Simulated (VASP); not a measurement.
# MgS (Fm-3m) in VASP: single point with r2SCAN

Aim: the single point of MgS with r2SCAN.

Everything below comes from runs of VASP 6.6.1. Logs are shortened: lines on timing, memory, paths and dates and some standing lists are left out, and cuts for length are marked.

**1. The cell of the first run**

It takes space group Fm-3m (No. 225, cubic). The conventional cell has a = 5.203 Å, b = 5.203 Å, c = 5.203 Å, α = 90.00°, β = 90.00°, γ = 90.00°. Within 3.4 Å of Mg (site symmetry m-3m) lie 6 S at 2.60 Å. Within 3.4 Å of S (site symmetry m-3m) lie 6 Mg at 2.60 Å.

**2. Single point, r2SCAN**

Input file POSCAR:

```
MgS
1.0
    0.0000000000      2.6015177399      2.6015177399
    2.6015177399      0.0000000000      2.6015177399
    2.6015177399      2.6015177399      0.0000000000
Mg S
1 1
Direct
    0.0000000000      0.0000000000      0.0000000000
    0.5000000000      0.5000000000      0.5000000000
```

Input file INCAR.step1:

```
PREC = Accurate
ENCUT = 660
ISMEAR = 0
SIGMA = 0.01
LREAL = False
LASPH = True
NELM = 120
NBANDS = 11
GGA = PE
ALGO = Normal
EDIFF = 1E-5
LWAVE = True
LCHARG = False
GGA_COMPAT = False
```

Input file INCAR.step2:

```
PREC = Accurate
ENCUT = 660
EDIFF = 1E-6
ISMEAR = 0
SIGMA = 0.01
LREAL = False
LASPH = True
NELM = 120
ALGO = Normal
ISIF = 2
LWAVE = False
LCHARG = False
METAGGA = R2SCAN
LMIXTAU = True
NBANDS = 11
ISTART = 1
GGA_COMPAT = False
```

Input file KPOINTS:

```
regular mesh
0
Gamma
  4 4 4
```

Potentials or basis: VASP PAW PBE potentials, release 64 (Mg, S).

Command:

```console
$ cat potpaw_PBE.64/Mg/POTCAR potpaw_PBE.64/S/POTCAR > POTCAR
$ cp INCAR.step1 INCAR
$ mpirun -np 1 vasp_std > vasp.out
$ cp INCAR.step2 INCAR
$ mpirun -np 1 vasp_std > vasp.out
```

OUTCAR:

```text
PREC = Accurate
   ENCUT = 660
   EDIFF = 1E-6
   ISMEAR = 0
   LREAL = False
   LASPH = True
   NELM = 120
   ISIF = 2
   METAGGA = R2SCAN
   ISTART = 1

 ion  position               nearest neighbor table
   1  0.000  0.000  0.000-   2 2.60   2 2.60   2 2.60   2 2.60   2 2.60   2 2.60
   2  0.500  0.500  0.500-   1 2.60   1 2.60   1 2.60   1 2.60   1 2.60   1 2.60

  LATTYP: Found a face centered cubic cell.
 ALAT       =     5.2030354798

  Lattice vectors:

 A1 = (   0.0000000000,   2.6015177399,   2.6015177399)
 A2 = (   2.6015177399,   0.0000000000,   2.6015177399)
 A3 = (   2.6015177399,   2.6015177399,   0.0000000000)

Analysis of symmetry for initial positions (statically):
=====================================================================
 Subroutine PRICEL returns:
 Original cell was already a primitive cell.

 Routine SETGRP: Setting up the symmetry group for a
 face centered cubic supercell.

 Subroutine GETGRP returns: Found 48 space group operations
 (whereof 48 operations were pure point group operations)
 out of a pool of 48 trial point group operations.

The static configuration has the point symmetry O_h .

Analysis of symmetry for dynamics (positions and initial velocities):
=====================================================================
 Subroutine PRICEL returns:
 Original cell was already a primitive cell.

 Routine SETGRP: Setting up the symmetry group for a
 face centered cubic supercell.

 Subroutine GETGRP returns: Found 48 space group operations
 (whereof 48 operations were pure point group operations)
 out of a pool of 48 trial point group operations.

The dynamic configuration has the point symmetry O_h .

 Subroutine INISYM returns: Found 48 space group operations
 (whereof 48 operations are pure point group operations),
 and found     1 'primitive' translations

----------------------------------------------------------------------------------------

                                     Primitive cell

  volume of cell :      35.2136

  direct lattice vectors                    reciprocal lattice vectors
     0.000000000  2.601517740  2.601517740    -0.192195499  0.192195499  0.192195499
     2.601517740  0.000000000  2.601517740     0.192195499 -0.192195499  0.192195499
     2.601517740  2.601517740  0.000000000     0.192195499  0.192195499 -0.192195499

  length of vectors
     3.679101671  3.679101671  3.679101671     0.332892369  0.332892369  0.332892369

  position of ions in fractional coordinates (direct lattice)
     0.000000000  0.000000000  0.000000000
[... 71 lines left out ...]
   PSTRESS=    0.0 pullay stress
   NELECT =       8.0000    total number of electrons
   NUPDOWN=      -1.0000    fix difference up-down
   EMIN   =  10.00;   EMAX   =-10.00  energy-range for DOS
   EFERMI =   0.00;   METHOD = LEGACY
   ISMEAR =     0;   SIGMA  =   0.01  broadening in eV -4-tet -1-fermi 0-gaus
   EFERMI_NEDOS =   21; number of points for ismear=-14 and -15
   IALGO  =     38    algorithm
   IMIX   =      4    mixing-type and parameters
     AMIX     =   0.40;   BMIX     =  1.00
     AMIX_MAG =   1.60;   BMIX_MAG =  1.00
  volume/ion in A,a.u.               =      17.61       118.82
  Fermi-wavevector in a.u.,A,eV,Ry     =   0.998929  1.887702 13.576703  0.997860
  Thomas-Fermi vector in A             =   2.131185
   LORBIT       =      0    0 simple, 1 ext, 2 COOP (PROOUT), +10 PAW based schemes
   METAGGA = R2SCAN    functional components
   LHFCALC =     F    Hartree Fock is set to
   AEXX    =    0.0000 exact exchange contribution
   IVDW    =     0    specifies the selected vdW correction
   LEPSILON=     F    determine dielectric tensor
   LRPA    =     F    only Hartree local field effects (RPA)
 non-spin polarized calculation
 Gauss-broadening in eV      SIGMA  =   0.01
  energy-cutoff  :      660.00
  volume of cell :       35.21
 maximum number of plane-waves:      1380
 NGX is ok and might be reduce to    32

 number of electron       8.0000001 magnetization

 Free energy of the ion-electron system (eV)
  ---------------------------------------------------
  ext. energy  EPLUGINS =         0.00000000
  ---------------------------------------------------
  free energy    TOTEN  =       -15.47140435 eV

  energy without entropy =      -15.47140435  energy(sigma->0) =      -15.47140435

 E-fermi :   3.5690     XC(G=0): -10.0828

 val. band max:        3.5166395264   @ k =   0.0000   0.0000   0.0000
 cond. band min:       6.9308066589   @ k =   0.5000   0.5000   0.0000
 fundamental gap:      3.4141671325
 Fermi energy:         3.5689634815

 k-point     1 :       0.0000    0.0000    0.0000
  band No.  band energies     occupation
      1      -9.6666      2.00000
      2       3.5166      2.00000
      3       3.5166      2.00000
      4       3.5166      2.00000
      5       8.1232      0.00000
      6      12.0333      0.00000
      7      12.0333      0.00000
      8      12.0333      0.00000
      9      14.4444      0.00000
     10      14.4444      0.00000
     11      17.0385      0.00000
[... 85 lines left out ...]
 k-point     8 :      -0.2500    0.5000    0.2500
  band No.  band energies     occupation
      1      -7.9006      2.00000
      2       0.2275      2.00000
      3       0.2275      2.00000
      4       1.1618      2.00000
      5       9.4055      0.00000
      6      12.1346      0.00000
      7      12.1346      0.00000
      8      12.3077      0.00000
      9      19.0146      0.00000
     10      19.0146      0.00000
     11      20.1870      0.00000

------------------------ aborting loop because EDIFF is reached ----------------------------------------

  FORCE on cell =-STRESS in cart. coord.  units (eV):
  Direction    XX          YY          ZZ          XY          YZ          ZX
  --------------------------------------------------------------------------------------
  -------------------------------------------------------------------------------------
  Total       -0.0230260     -0.0230260     -0.0230260      0.0000000      0.0000000     -0.0000000
  in kB       -1.0476542     -1.0476542     -1.0476542      0.0000000      0.0000000     -0.0000000
  external PRESSURE =      -1.0476542 kB  Pullay stress =       0.0000000 kB

 VOLUME and BASIS-vectors are now :
 -----------------------------------------------------------------------------
  energy-cutoff  :      660.00
  volume of cell :       35.21
      direct lattice vectors                 reciprocal lattice vectors
     0.000000000  2.601517740  2.601517740    -0.192195499  0.192195499  0.192195499
     2.601517740  0.000000000  2.601517740     0.192195499 -0.192195499  0.192195499
     2.601517740  2.601517740  0.000000000     0.192195499  0.192195499 -0.192195499

 POSITION                                       TOTAL-FORCE (eV/Angst)
 -----------------------------------------------------------------------------------
      0.00000      0.00000      0.00000        -0.000000      0.000000      0.000000
      2.60152      2.60152      2.60152         0.000000     -0.000000     -0.000000
 -----------------------------------------------------------------------------------
    total drift:                               -0.000000     -0.000000      0.000000

  FREE ENERGIE OF THE ION-ELECTRON SYSTEM (eV)
  ---------------------------------------------------
  free  energy   TOTEN  =       -15.4714043537 eV

  energy  without entropy=      -15.4714043537  energy(sigma->0) =      -15.47140435
```

OUTCAR.step1:

```text
PREC = Accurate
   ENCUT = 660
   ISMEAR = 0
   LREAL = False
   LASPH = True
[... 315 lines left out ...]
      0.00000      0.00000      0.00000        -0.000000     -0.000000     -0.000000
      2.60152      2.60152      2.60152         0.000000      0.000000      0.000000
 -----------------------------------------------------------------------------------
    total drift:                               -0.000000     -0.000000      0.000000

  FREE ENERGIE OF THE ION-ELECTRON SYSTEM (eV)
  ---------------------------------------------------
  free  energy   TOTEN  =        -8.4543556838 eV

  energy  without entropy=       -8.4543556838  energy(sigma->0) =       -8.45435568
```

Wall time 24 s (1 thread of Intel Xeon 8481C, shared host); peak memory 0.19 GiB.

Results:

```yaml
Free_energy: -15.4714 eV
Pressure: -0.1 GPa
Band_gap_on_the_k_mesh: 3.41 eV (least direct gap 4.61 eV)
```

Caveat: the k points lie up to 0.52 Å⁻¹ apart; the PAW data sets were made with another functional, which shifts forces and pressure a little. r2SCAN opens gaps a little over a GGA but as a rule still falls short of measured ones.
